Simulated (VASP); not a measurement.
A run of VASP 6.6.1 is set up as follows.

The input INCAR:

```
ALGO = Normal ; DIPOL = 0.5 0.5 0.604
EDIFF = 1E-6 ; ENCUT = 400
GGA = PE ; GGA_COMPAT = F
IDIPOL = 3 ; ISIF = 2
ISMEAR = 0 ; LASPH = T
LCHARG = T ; LDIPOL = T
LELF = T ; LREAL = F
LVACPOTAV = T ; LVHAR = T
LWAVE = F ; NBANDS = 32
NELM = 120 ; NELMDL = -8
PREC = Accurate ; SIGMA = 0.04
```

KPOINTS

```
k-points
0
Gamma
  12 12 1
```

File POSCAR:

```
Bi2Se3
1.0
    4.0442192323      0.0000000000      0.0000000000
   -2.0221096162      3.5023965937      0.0000000000
    0.0000000000      0.0000000000     28.0000000000
Se Bi
3 2
Direct
    0.0000000000      0.0000000000      0.4759493498
    0.3333333333      0.6666666667      0.6038070166
    0.6666666667      0.3333333333      0.7317667964
    0.6666666667      0.3333333333      0.5340662827
    0.0000000000      0.0000000000      0.6740538138
```

Potentials or basis: VASP PAW PBE potentials, release 64 (Se, Bi_d).

Launch:

```console
$ cat potpaw_PBE.64/Se/POTCAR potpaw_PBE.64/Bi_d/POTCAR > POTCAR
$ mpirun -np 1 vasp_std > vasp.out
```

Task: What does it give for the largest force?

Result: 0.209 eV/Å.

Task: What does it give for the band gap on the k mesh?

Result: 1.09 eV (least direct gap 1.39 eV).

Forces in eV/Å, atoms in the order of the input:
```
Se   0.000  0.000 -0.069
Se   0.000  0.000  0.048
Se   0.000  0.000  0.143
Bi   0.000  0.000 -0.209
Bi   0.000  0.000  0.086
```

Caveat: spin-orbit coupling is left out, which moves the levels of the heavy elements.

Timing: the PBE single point behind this (5 atoms in its input) needed 4.5 min on one MPI rank of Intel Xeon 8481C. The host was shared with other jobs, which can slow a run.
